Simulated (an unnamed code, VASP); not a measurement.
# One calculation of GaH2, two programs

```xyz
3
Lattice="0.0000 1.9230 1.9230 1.9230 0.0000 1.9230 1.9230 1.9230 0.0000" Properties=species:S:1:pos:R:3 pbc="T T T"
Ga    0.0000    0.0000    0.0000
H     0.9615    0.9615    0.9615
H     2.8845    2.8845    2.8845
```

Alike in both runs: task relaxation of cell and atoms; functional PBE; k mesh 8 × 8 × 8; occupations gaussian, width 0.1 eV; no spin polarisation.

```csv
,VASP,unnamed code
version,VASP 6.6.1,unnamed code
potentials or method,"VASP PAW PBE potentials, release 64 (Ga_d, H), cutoff 600 eV","scalar-relativistic, plane waves, PAW"
valence electrons in the cell,15,15
```

VASP gave:

* gap on the k mesh at the Fermi level, each at its own relaxed structure (eV): none
* relaxed volume (Å³/atom): 9.24
* relaxed cell length with the largest relative difference (Å): 3.397

**Question.** Which values does the unnamed code return?

**Answer.** gap on the k mesh at the Fermi level, each at its own relaxed structure (eV): none; relaxed volume (Å³/atom): 9.31; relaxed cell length with the largest relative difference (Å): 3.406.

A gap of «none» marks a metal or a gap that the smearing closes.

Noted on VASP's run: the volume moved by over 15 %.
